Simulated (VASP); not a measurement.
# Co (Im-3m) in VASP: further runs, part 2 of 2

VASP 6.6.1. Earlier steps stand in the parts before.

## (4) Relaxation of cell and atoms, r2SCAN

This run uses another cell than the first one, of 11.07 Å³/atom.

Contents of POSCAR:

```
Co
1.0
   -1.4041371717      1.4041371717      1.4041371717
    1.4041371717     -1.4041371717      1.4041371717
    1.4041371717      1.4041371717     -1.4041371717
Co
1
Direct
    0.0000000000      0.0000000000      0.0000000000
```

Contents of INCAR.step1:

```
SYSTEM = Co
ALGO = Normal
EDIFF = 1E-4
ENCUT = 600
GGA = PE
ISMEAR = -1
LASPH = .TRUE.
LCHARG = .FALSE.
LREAL = .FALSE.
LWAVE = .TRUE.
NELM = 80
PREC = Accurate
SIGMA = 0.1
```

Contents of INCAR.step2:

```
SYSTEM = Co
ALGO = Normal
EDIFF = 1E-6
EDIFFG = -0.01
ENCUT = 600
IBRION = 2
ISIF = 3
ISMEAR = -1
ISTART = 1
LASPH = .TRUE.
LCHARG = .FALSE.
LMIXTAU = .TRUE.
LREAL = .FALSE.
LWAVE = .FALSE.
METAGGA = R2SCAN
NELM = 80
NSW = 80
PREC = Accurate
SIGMA = 0.1
```

Contents of KPOINTS:

```
k-points
0
G
  16 16 16
  0 0 0
```

Potentials or basis: VASP PAW PBE potentials, release 64 (Co).

The run is started by

```
$ cat potpaw_PBE.64/Co/POTCAR > POTCAR
$ cp INCAR.step1 INCAR
$ mpirun -np 1 vasp_std > vasp.out
$ cp INCAR.step2 INCAR
$ mpirun -np 1 vasp_std > vasp.out
```

OUTCAR:

```text
SYSTEM = Co
   EDIFF = 1E-6
   EDIFFG = -0.01
   ENCUT = 600
   IBRION = 2
   ISIF = 3
   ISMEAR = -1
   ISTART = 1
   LASPH = .TRUE.
   LREAL = .FALSE.
   METAGGA = R2SCAN
   NELM = 80
   NSW = 80
   PREC = Accurate

 ion  position               nearest neighbor table
   1  0.000  0.000  0.000-

  LATTYP: Found a body centered cubic cell.
 ALAT       =     2.8082743434

  Lattice vectors:

 A1 = (  -1.4041371717,   1.4041371717,   1.4041371717)
 A2 = (   1.4041371717,  -1.4041371717,   1.4041371717)
 A3 = (   1.4041371717,   1.4041371717,  -1.4041371717)

Analysis of symmetry for initial positions (statically):
=====================================================================
 Subroutine PRICEL returns:
 Original cell was already a primitive cell.

 Routine SETGRP: Setting up the symmetry group for a
 body centered cubic supercell.

 Subroutine GETGRP returns: Found 48 space group operations
 (whereof 48 operations were pure point group operations)
 out of a pool of 48 trial point group operations.

The static configuration has the point symmetry O_h .

Analysis of symmetry for dynamics (positions and initial velocities):
=====================================================================
 Subroutine PRICEL returns:
 Original cell was already a primitive cell.

 Routine SETGRP: Setting up the symmetry group for a
 body centered cubic supercell.
[... 138 lines left out ...]
 maximum number of plane-waves:       380
   NGX =  9   NGY =  9   NGZ =  9

--------------------------------------- Ionic step        1  -------------------------------------------

 number of electron       9.0000002 magnetization

 Free energy of the ion-electron system (eV)
  ---------------------------------------------------
  ext. energy  EPLUGINS =         0.00000000
  ---------------------------------------------------
  free energy    TOTEN  =       -12.47772298 eV

  energy without entropy =      -12.36327574  energy(sigma->0) =      -12.42049936

 E-fermi :   9.5773     XC(G=0): -14.4531

 val. band max:        9.5765059097   @ k =  -0.2500   0.3750   0.1250
 cond. band min:       9.5795159528   @ k =  -0.3125   0.3125   0.0625
 fundamental gap:      0.0030100431
 Fermi energy:         9.5773216978

 k-point     1 :       0.0000    0.0000    0.0000
  band No.  band energies     occupation
      1       0.5950      2.00000
      2       7.8652      2.00000
      3       7.8652      2.00000
      4       7.8652      2.00000
      5       9.2918      1.89118
      6       9.2918      1.89118
      7      36.4197      0.00000
      8      36.4197      0.00000
[... 497 lines left out ...]
--------------------------------------- Ionic step        8  -------------------------------------------

 number of electron       8.9999996 magnetization

 Free energy of the ion-electron system (eV)
  ---------------------------------------------------
  ext. energy  EPLUGINS =         0.00000000
  ---------------------------------------------------
  free energy    TOTEN  =       -12.53286577 eV

  energy without entropy =      -12.42861501  energy(sigma->0) =      -12.48074039

 E-fermi :  10.8369     XC(G=0): -15.0295

 val. band max:       10.8322217386   @ k =  -0.2500   0.3750   0.0625
 cond. band min:      10.8412062662   @ k =  -0.2500   0.3750   0.1250
 fundamental gap:      0.0089845277
 Fermi energy:        10.8369496525

 k-point     1 :       0.0000    0.0000    0.0000
  band No.  band energies     occupation
      1       1.2934      2.00000
      2       8.9048      2.00000
      3       8.9048      2.00000
      4       8.9048      2.00000
      5      10.5147      1.92333
      6      10.5147      1.92333
      7      38.5414      0.00000
      8      38.5414      0.00000
[... 281 lines left out ...]
  FREE ENERGIE OF THE ION-ELECTRON SYSTEM (eV)
  ---------------------------------------------------
  free  energy   TOTEN  =       -12.5328657674 eV

  energy  without entropy=      -12.4286150085  energy(sigma->0) =      -12.48074039

 reached required accuracy - stopping structural energy minimisation
```

OSZICAR.step1:

```text
N       E                     dE             d eps       ncg     rms          rms(c)
DAV:   1     0.198304502096E+02    0.19830E+02   -0.46105E+03  2328   0.148E+03
DAV:   2    -0.760401501136E+01   -0.27434E+02   -0.26951E+02  2432   0.161E+02
DAV:   3    -0.782327021610E+01   -0.21926E+00   -0.21899E+00  3144   0.209E+01
DAV:   4    -0.782686389655E+01   -0.35937E-02   -0.35929E-02  2840   0.190E+00
DAV:   5    -0.782694477881E+01   -0.80882E-04   -0.80881E-04  2856   0.212E-01    0.969E+00
DAV:   6    -0.687752191245E+01    0.94942E+00   -0.16274E+01  2360   0.687E+01    0.378E+00
DAV:   7    -0.666019149821E+01    0.21733E+00   -0.20256E+00  2344   0.230E+01    0.131E+00
DAV:   8    -0.664404407194E+01    0.16147E-01   -0.30968E-02  3208   0.225E+00    0.397E-01
DAV:   9    -0.664181799266E+01    0.22261E-02   -0.14376E-03  3304   0.362E-01    0.705E-02
DAV:  10    -0.664182457506E+01   -0.65824E-05   -0.71974E-06  1216   0.333E-02
   1 F= -.66418246E+01 E0= -.65823842E+01  d E =-.118881E+00
```

Run time: 3.1 min. Hardware: 1 thread of AMD EPYC 9R45 (Zen 5), shared host; peak memory 0.12 GiB.

What came out:

| Item | Value |
| --- | --- |
| Free energy | -12.5329 eV |
| Relaxed volume | 10.18 Å³/atom |
| Relaxed cell | a = 2.365 Å, b = 2.365 Å, c = 2.365 Å, α = 109.47°, β = 109.47°, γ = 109.47° |
| Space group after relaxing (to 0.1 Å) | Im-3m (No. 229) |
| Energy gained by relaxing | 55.1 meV/atom |
| Ionic steps | 8 |
| Pressure after relaxing | 0.0 GPa |
| Band gap on the k mesh | zero (an odd number of electrons rules out a gap without spin polarisation) |

The path:
```tsv
step	energy change (eV)	largest force (eV/Å)	pressure (GPa)	volume (Å³)
1	0.0000	0.0000	-18.18	11.07
2	0.0437	0.0000	34.99	9.18
3	-0.0551	0.0000	-0.64	10.20
4	-0.0551	0.0000	0.30	10.18
5	-0.0551	0.0000	-0.65	10.20
6	-0.0551	0.0000	0.17	10.18
7	-0.0551	0.0000	-0.27	10.19
8	-0.0551	0.0000	0.00	10.18
```

Final structure:
```
CELL_PARAMETERS angstrom
-1.36552 1.36552 1.36552
1.36552 -1.36552 1.36552
1.36552 1.36552 -1.36552
ATOMIC_POSITIONS crystal
Co 0.00000 0.00000 0.00000
```

Caveat: the PAW data sets were made with another functional, which shifts forces and pressure a little; the run has no spin polarisation.

## (5) The runs side by side

```tsv
task	cell	k mesh	cutoff (eV)	gap on the mesh (eV)	pressure (GPa)
single point	a = 2.396 Å, angles 109.5°, 1 atom	18 × 18 × 18	520	none	-9.2
single point	a = 2.364 Å, angles 109.5°, 1 atom	26 × 26 × 26	520	none	0.2
relaxation of cell and atoms	relaxed from a = 2.432 Å, angles 109.5°, 1 atom	16 × 16 × 16	600	none	0.0
```

Alike in all rows: level r2SCAN; potentials or basis VASP PAW PBE potentials, release 64 (Co); no spin polarisation; smearing fermi-dirac 0.1 eV.

Caveats: the PAW data sets were made with another functional, which shifts forces and pressure a little; the run has no spin polarisation; the cell stands under tension (at least some runs).

Total energies depend on the potentials used, so only differences within one code and one set of settings carry meaning.
